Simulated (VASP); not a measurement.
# C (R-3m) in VASP: a series of runs

The runs below take C through single point, with LDA.

All numbers are computed with VASP 6.6.1; they aren't measurements. Logs are shortened: lines on timing, memory, paths and dates and some standing lists are left out, and cuts for length are marked.

**1. The cell of the first run**

Symmetry: R-3m, No. 166, trigonal system. The conventional cell has a = 2.445 Å, b = 2.445 Å, c = 20.520 Å, α = 90.00°, β = 90.00°, γ = 120.00°. C (site symmetry 3m) has 3 C at 1.41 Å within 1.9 Å. Within 1.9 Å of C (site symmetry 3m) lie 3 C at 1.41 Å.

**2. Single point, LDA**

File INCAR:

```
SYSTEM = C
ALGO = Normal
EDIFF = 1E-6
ENCUT = 520
GGA = CA
ISIF = 2
ISMEAR = 0
LASPH = .TRUE.
LCHARG = .FALSE.
LREAL = .FALSE.
LWAVE = .FALSE.
NBANDS = 36
NELM = 100
PREC = Accurate
SIGMA = 0.01
```

File KPOINTS:

```
k-points
0
G
  18 18 2
  0 0 0
```

File POSCAR:

```
C
1.0
    2.4448076995      0.0000000000      0.0000000000
   -1.2224038498      2.1172655752      0.0000000000
    0.0000000000      0.0000000000     20.5198371635
C
12
Direct
    0.0000000000      0.0000000000      0.9196873279
    0.3333333333      0.6666666667      0.9196612247
    0.0000000000      0.0000000000      0.7470054420
    0.3333333333      0.6666666667      0.7469793388
    0.6666666667      0.3333333333      0.2530206612
    0.0000000000      0.0000000000      0.2529945580
    0.6666666667      0.3333333333      0.0803387753
    0.0000000000      0.0000000000      0.0803126721
    0.3333333333      0.6666666667      0.5863539946
    0.6666666667      0.3333333333      0.5863278913
    0.3333333333      0.6666666667      0.4136721087
    0.6666666667      0.3333333333      0.4136460054
```

Potentials or basis: VASP PAW LDA potentials, release 64 (C).

Launch:

```sh
> cat potpaw_LDA.64/C/POTCAR > POTCAR
> mpirun -np 1 vasp_std > vasp.out
```

OUTCAR:

```text
SYSTEM = C
   EDIFF = 1E-6
   ENCUT = 520
   GGA = CA
   ISIF = 2
   ISMEAR = 0
   LASPH = .TRUE.
   LREAL = .FALSE.
   NELM = 100
   PREC = Accurate

 ion  position               nearest neighbor table
   1  0.000  0.000  0.920-   2 1.41   2 1.41   2 1.41
   2  0.333  0.667  0.920-   1 1.41   1 1.41   1 1.41
   3  0.000  0.000  0.747-   4 1.41   4 1.41   4 1.41
   4  0.333  0.667  0.747-   3 1.41   3 1.41   3 1.41
   5  0.667  0.333  0.253-   6 1.41   6 1.41   6 1.41
   6  0.000  0.000  0.253-   5 1.41   5 1.41   5 1.41
   7  0.667  0.333  0.080-   8 1.41   8 1.41   8 1.41
   8  0.000  0.000  0.080-   7 1.41   7 1.41   7 1.41
   9  0.333  0.667  0.586-  10 1.41  10 1.41  10 1.41
  10  0.667  0.333  0.586-   9 1.41   9 1.41   9 1.41
  11  0.333  0.667  0.414-  12 1.41  12 1.41  12 1.41
  12  0.667  0.333  0.414-  11 1.41  11 1.41  11 1.41

  LATTYP: Found a hexagonal cell.
 ALAT       =     2.4448076995
 C/A-ratio  =     8.3932315690

  Lattice vectors:

 A1 = (   2.4448076995,   0.0000000000,   0.0000000000)
 A2 = (  -1.2224038498,   2.1172655752,   0.0000000000)
 A3 = (   0.0000000000,   0.0000000000,  20.5198371635)

Analysis of symmetry for initial positions (statically):
=====================================================================
 Subroutine PRICEL returns following result:

  LATTYP: Found a trigonal (rhomboedric) cell.
 ALAT       =     6.9840689445
 COS(alpha) =     0.9387307763

  Lattice vectors:

 A1 = (   1.2224038496,  -0.7057551917,  -6.8399457205)
 A2 = (  -1.2224038495,  -0.7057551919,  -6.8399457225)
 A3 = (  -0.0000000002,   1.4115103835,  -6.8399457205)

   3 primitive cells build up your supercell.

 Routine SETGRP: Setting up the symmetry group for a
 hexagonal supercell.

 Subroutine GETGRP returns: Found 12 space group operations
 (whereof 12 operations were pure point group operations)
 out of a pool of 24 trial point group operations.

The static configuration has the point symmetry D_3d.

Analysis of symmetry for dynamics (positions and initial velocities):
=====================================================================
 Subroutine PRICEL returns following result:

  LATTYP: Found a trigonal (rhomboedric) cell.
 ALAT       =     6.9840689445
 COS(alpha) =     0.9387307763

  Lattice vectors:

 A1 = (   1.2224038496,  -0.7057551917,  -6.8399457205)
 A2 = (  -1.2224038495,  -0.7057551919,  -6.8399457225)
 A3 = (  -0.0000000002,   1.4115103835,  -6.8399457205)

   3 primitive cells build up your supercell.

 Routine SETGRP: Setting up the symmetry group for a
 hexagonal supercell.

 Subroutine GETGRP returns: Found 12 space group operations
 (whereof 12 operations were pure point group operations)
 out of a pool of 24 trial point group operations.

The dynamic configuration has the point symmetry D_3d.

 Subroutine INISYM returns: Found 12 space group operations
 (whereof 12 operations are pure point group operations),
 and found     3 'primitive' translations

----------------------------------------------------------------------------------------

                                     Primitive cell

  volume of cell :      35.4057

  direct lattice vectors                    reciprocal lattice vectors
     1.222403850 -0.705755192 -6.839945720     0.409030126 -0.236153653 -0.048733330
    -1.222403849 -0.705755192 -6.839945723    -0.409030125 -0.236153653 -0.048733330
    -0.000000000  1.411510384 -6.839945720     0.000000000  0.472307306 -0.048733330

  length of vectors
     6.984068944  6.984068946  6.984068945     0.474814836  0.474814836  0.474814836

  position of ions in fractional coordinates (direct lattice)
     0.080312672  0.080312672  0.080312672
     0.747005442  0.747005442  0.747005442
     0.252994558  0.252994558  0.252994558
     0.919687328  0.919687328  0.919687328

  ion indices of the primitive-cell ions
   primitive index   ion index
                 1           1
                 2           6
                 3           3
                 4           8

----------------------------------------------------------------------------------------

 KPOINTS: k-points

Automatic generation of k-mesh.
 Grid dimensions read from file:
 generate k-points for:   18   18    2

 Generating k-lattice:

  Cartesian coordinates                     Fractional coordinates (reciprocal lattice)
     0.022723896  0.013119647  0.000000000     0.055555556  0.000000000  0.000000000
     0.000000000  0.026239295  0.000000000     0.000000000  0.055555556  0.000000000
     0.000000000  0.000000000  0.024366665     0.000000000  0.000000000  0.500000000

  Length of vectors
     0.026239295  0.026239295  0.024366665

  Shift w.r.t. Gamma in fractional coordinates (k-lattice)
     0.000000000  0.000000000  0.000000000

 Subroutine IBZKPT returns following result:
 ===========================================

 Found     74 irreducible k-points:

 Following reciprocal coordinates:
            Coordinates               Weight
  0.000000  0.000000  0.000000      1.000000
  0.055556 -0.000000  0.000000      6.000000
  0.111111 -0.000000  0.000000      6.000000
  0.166667 -0.000000  0.000000      6.000000
  0.222222 -0.000000  0.000000      6.000000
  0.277778 -0.000000  0.000000      6.000000
[... 16 lines left out ...]
  0.333333  0.111111  0.000000     12.000000
  0.388889  0.111111  0.000000     12.000000
 [... further k-points ...]
   k-points           NKPTS =     74   k-points in BZ     NKDIM =     74   number of bands    NBANDS=     36
   number of dos      NEDOS =    301   number of ions     NIONS =     12
   total plane-waves  NPLWV =  51840
   dimension x,y,z NGX =    18 NGY =   18 NGZ =  160
   dimension x,y,z NGXF=    36 NGYF=   36 NGZF=  320
   ions per type =              12
   NGX,Y,Z   is equivalent  to a cutoff of  12.24, 12.24, 12.96 a.u.
   NGXF,Y,Z  is equivalent  to a cutoff of  24.48, 24.48, 25.93 a.u.
 SYSTEM =  C
   PREC   = accura    normal or accurate (medium, high low for compatibility)
   ISTART =      0    job   : 0-new  1-cont  2-samecut
   ICHARG =      2    charge: 1-file 2-atom 10-const
   ISPIN  =      1    spin polarized calculation?
   LNONCOLLINEAR =      F non collinear calculations
   LSORBIT =      F    spin-orbit coupling
   LASPH  =      T    aspherical Exc in radial PAW
   ENCUT  =  520.0 eV  38.22 Ry    6.18 a.u.   4.55  4.55 38.15*2*pi/ulx,y,z
   NELM   =    100;   NELMIN=  2; NELMDL= -5     # of ELM steps
   EDIFF  = 0.1E-05   stopping-criterion for ELM
   LREAL  =      F    real-space projection
   EDIFFG = 0.1E-04   stopping-criterion for IOM
   NSW    =      0    number of steps for IOM
   IBRION =     -1    ionic relax: 0-MD 1-quasi-New 2-CG
   NFREE  =      0    steps in history (QN), initial steepest desc. (CG)
   ISIF   =      2    stress and relaxation
   ISYM   =      2    0-nonsym 1-usesym 2-fastsym
   POTIM  = 0.5000    time-step for ionic-motion
   TEBEG  =    0.0;   TEEND  =   0.0 temperature during run
   PSTRESS=    0.0 pullay stress
   NELECT =      48.0000    total number of electrons
   NUPDOWN=      -1.0000    fix difference up-down
   EMIN   =  10.00;   EMAX   =-10.00  energy-range for DOS
   EFERMI =   0.00;   METHOD = LEGACY
   ISMEAR =     0;   SIGMA  =   0.01  broadening in eV -4-tet -1-fermi 0-gaus
   EFERMI_NEDOS =   21; number of points for ismear=-14 and -15
   IALGO  =     38    algorithm
   IMIX   =      4    mixing-type and parameters
     AMIX     =   0.40;   BMIX     =  1.00
     AMIX_MAG =   1.60;   BMIX_MAG =  1.00
  volume/ion in A,a.u.               =       8.85        59.73
  Fermi-wavevector in a.u.,A,eV,Ry     =   1.256292  2.374048 21.473661  1.578270
  Thomas-Fermi vector in A             =   2.390007
   LORBIT       =      0    0 simple, 1 ext, 2 COOP (PROOUT), +10 PAW based schemes
   GGA     = CA    functional components
   LHFCALC =     F    Hartree Fock is set to
   AEXX    =    0.0000 exact exchange contribution
   IVDW    =     0    specifies the selected vdW correction
   LEPSILON=     F    determine dielectric tensor
   LRPA    =     F    only Hartree local field effects (RPA)
 non-spin polarized calculation
 Gauss-broadening in eV      SIGMA  =   0.01
  energy-cutoff  :      520.00
  volume of cell :      106.22
 maximum number of plane-waves:      2910
   NGX =  9   NGY =  9   NGZ = 77

 number of electron      47.9999987 magnetization

 Free energy of the ion-electron system (eV)
  ---------------------------------------------------
  ext. energy  EPLUGINS =         0.00000000
  ---------------------------------------------------
  free energy    TOTEN  =      -121.28671853 eV

  energy without entropy =     -121.28671853  energy(sigma->0) =     -121.28671853

 E-fermi :   4.4977     XC(G=0): -10.6699

 val. band max:        4.4064940177   @ k =   0.3333   0.3333   0.0000
 cond. band min:       4.6490440747   @ k =   0.3333   0.3333   0.0000
 fundamental gap:      0.2425500570
 Fermi energy:         4.4976531839

 k-point     1 :       0.0000    0.0000    0.0000
  band No.  band energies     occupation
      1     -15.0804      2.00000
      2     -15.0197      2.00000
      3     -15.0197      2.00000
      4     -14.8621      2.00000
      5     -14.8621      2.00000
      6     -14.7950      2.00000
[... 28 lines left out ...]
     35      13.0186      0.00000
     36      13.0261      0.00000

 k-point     2 :       0.0556   -0.0000    0.0000
  band No.  band energies     occupation
      1     -15.0060      2.00000
      2     -14.9457      2.00000
      3     -14.9457      2.00000
      4     -14.7888      2.00000
      5     -14.7888      2.00000
      6     -14.7221      2.00000
[... 28 lines left out ...]
     35      13.3088      0.00000
     36      13.3317      0.00000
[... 817 lines left out ...]
     35      13.6539      0.00000
     36      13.7641      0.00000

 k-point    24 :       0.3889    0.1111    0.0000
  band No.  band energies     occupation
      1     -10.2879      2.00000
      2     -10.2451      2.00000
      3     -10.2430      2.00000
      4     -10.1352      2.00000
      5     -10.1329      2.00000
      6     -10.0871      2.00000
[... 28 lines left out ...]
     35      13.6213      0.00000
     36      13.7293      0.00000

 [... further k-points ...]
[... 5 lines left out ...]
  --------------------------------------------------------------------------------------
  -------------------------------------------------------------------------------------
  Total        0.8027213      0.8027213      0.0758173     -0.0000000     -0.0000000      0.0000000
  in kB       12.1082504     12.1082504      1.1436289     -0.0000000     -0.0000000      0.0000000
  external PRESSURE =       8.4533765 kB  Pullay stress =       0.0000000 kB

 VOLUME and BASIS-vectors are now :
 -----------------------------------------------------------------------------
  energy-cutoff  :      520.00
  volume of cell :      106.22
      direct lattice vectors                 reciprocal lattice vectors
     2.444807700  0.000000000  0.000000000     0.409030125  0.236153653  0.000000000
    -1.222403850  2.117265575  0.000000000     0.000000000  0.472307306  0.000000000
     0.000000000  0.000000000 20.519837164     0.000000000  0.000000000  0.048733330

 POSITION                                       TOTAL-FORCE (eV/Angst)
 -----------------------------------------------------------------------------------
      0.00000      0.00000     18.87183         0.000000     -0.000000     -0.000067
     -0.00000      1.41151     18.87130        -0.000000      0.000000     -0.001513
      0.00000      0.00000     15.32843        -0.000000     -0.000000      0.001513
     -0.00000      1.41151     15.32789        -0.000000     -0.000000      0.000067
      1.22240      0.70576      5.19194         0.000000      0.000000     -0.000067
      0.00000      0.00000      5.19141         0.000000      0.000000     -0.001513
      1.22240      0.70576      1.64854         0.000000     -0.000000      0.001513
      0.00000      0.00000      1.64800        -0.000000     -0.000000      0.000067
     -0.00000      1.41151     12.03189         0.000000     -0.000000     -0.000067
      1.22240      0.70576     12.03135         0.000000      0.000000     -0.001513
     -0.00000      1.41151      8.48848        -0.000000     -0.000000      0.001513
      1.22240      0.70576      8.48795         0.000000      0.000000      0.000067
 -----------------------------------------------------------------------------------
    total drift:                                0.000000     -0.000000      0.000000

  FREE ENERGIE OF THE ION-ELECTRON SYSTEM (eV)
  ---------------------------------------------------
  free  energy   TOTEN  =      -121.2867185274 eV

  energy  without entropy=     -121.2867185274  energy(sigma->0) =     -121.28671853
```

Run time: 9.2 min. Hardware: 1 thread of Intel Xeon 8259CL, shared host; peak memory 0.26 GiB.

Results:

```yaml
Free_energy: -121.2867 eV
Pressure: 0.8 GPa
```

**3. Single point, LDA**

This run uses another cell than the first one, of 8.94 Å³/atom.

File INCAR:

```
PREC = Accurate ; ENCUT = 520
EDIFF = 1E-6 ; ISMEAR = 0
SIGMA = 0.01 ; LREAL = F
LASPH = T ; NELM = 80
ALGO = Normal ; ISIF = 2
LWAVE = F ; LCHARG = F
GGA = CA ; NBANDS = 36
```

File KPOINTS:

```
Automatic mesh
0
Gamma
  18 18 2
```

POSCAR, as its differences from that of step 2:

```diff
@@ -4,3 +4,3 @@
    -1.2224038498      2.1172655752      0.0000000000
-    0.0000000000      0.0000000000     20.5198371635
+    0.0000000000      0.0000000000     20.7271082460
 C
```

Potentials or basis: VASP PAW LDA potentials, release 64 (C).

Launch:

```sh
> cat potpaw_LDA.64/C/POTCAR > POTCAR
> mpirun -np 1 vasp_std > vasp.out
```

Wall time 8.2 min (1 thread of Intel Xeon 8259CL, shared host); peak memory 0.26 GiB.

It converged, with:

```
Free energy : -121.2874 eV
Pressure    : 0.8 GPa
```

Stress tensor (GPa, compression positive):
```
 1.23  0.00  0.00
 0.00  1.23  0.00
 0.00  0.00 -0.17
```

**4. Single point, LDA**

This run uses another cell than the first one, of 8.94 Å³/atom.

File INCAR:

```
PREC     = Accurate       # precision mode
ENCUT    = 520            # plane-wave cutoff, eV
EDIFF    = 1E-7           # SCF threshold, eV
ISMEAR   = 0              # smearing method
SIGMA    = 0.01           # smearing width, eV
LREAL    = False          # projectors in reciprocal space
LASPH    = True           # aspherical terms in the spheres
NELM     = 60             # most SCF steps
ALGO     = Normal         # electronic algorithm
ISIF     = 2              # what is computed and relaxed
LWAVE    = False          # write WAVECAR
LCHARG   = False          # write CHGCAR
NBANDS   = 36             # bands
```

KPOINTS is that of step 3.

POSCAR is that of step 3.

Potentials or basis: VASP PAW LDA potentials, release 64 (C).

Launch:

```sh
> cat potpaw_LDA.64/C/POTCAR > POTCAR
> mpirun -np 1 vasp_std > vasp.out
```

OUTCAR:

```text
PREC = Accurate
   ENCUT = 520
   EDIFF = 1E-7
   ISMEAR = 0
   LREAL = False
   LASPH = True
   NELM = 60
   ISIF = 2

 ion  position               nearest neighbor table
   1  0.000  0.000  0.920-   2 1.41   2 1.41   2 1.41
   2  0.333  0.667  0.920-   1 1.41   1 1.41   1 1.41
   3  0.000  0.000  0.747-   4 1.41   4 1.41   4 1.41
   4  0.333  0.667  0.747-   3 1.41   3 1.41   3 1.41
   5  0.667  0.333  0.253-   6 1.41   6 1.41   6 1.41
   6  0.000  0.000  0.253-   5 1.41   5 1.41   5 1.41
[... 1170 lines left out ...]
  external PRESSURE =       7.6688083 kB  Pullay stress =       0.0000000 kB

 VOLUME and BASIS-vectors are now :
 -----------------------------------------------------------------------------
  energy-cutoff  :      520.00
  volume of cell :      107.29
      direct lattice vectors                 reciprocal lattice vectors
     2.444807700  0.000000000  0.000000000     0.409030125  0.236153653  0.000000000
    -1.222403850  2.117265575  0.000000000     0.000000000  0.472307306  0.000000000
     0.000000000  0.000000000 20.727108246     0.000000000  0.000000000  0.048245997

 POSITION                                       TOTAL-FORCE (eV/Angst)
 -----------------------------------------------------------------------------------
      0.00000      0.00000     19.06246         0.000000      0.000000     -0.000168
     -0.00000      1.41151     19.06192         0.000000      0.000000      0.000584
      0.00000      0.00000     15.48326        -0.000000     -0.000000     -0.000584
     -0.00000      1.41151     15.48272        -0.000000     -0.000000      0.000168
      1.22240      0.70576      5.24439        -0.000000      0.000000     -0.000168
      0.00000      0.00000      5.24385         0.000000     -0.000000      0.000584
      1.22240      0.70576      1.66519        -0.000000     -0.000000     -0.000584
      0.00000      0.00000      1.66465        -0.000000     -0.000000      0.000168
     -0.00000      1.41151     12.15342         0.000000     -0.000000     -0.000168
      1.22240      0.70576     12.15288         0.000000     -0.000000      0.000584
     -0.00000      1.41151      8.57423        -0.000000     -0.000000     -0.000584
      1.22240      0.70576      8.57369         0.000000      0.000000      0.000168
 -----------------------------------------------------------------------------------
    total drift:                                0.000000     -0.000000      0.000000

  FREE ENERGIE OF THE ION-ELECTRON SYSTEM (eV)
  ---------------------------------------------------
  free  energy   TOTEN  =      -121.2874142320 eV

  energy  without entropy=     -121.2874142320  energy(sigma->0) =     -121.28741423
```

Run time: 10 min. Hardware: 1 thread of Intel Xeon 8259CL, shared host; peak memory 0.26 GiB.

Results:

```yaml
Free_energy: -121.2874 eV
Pressure: 0.8 GPa
```
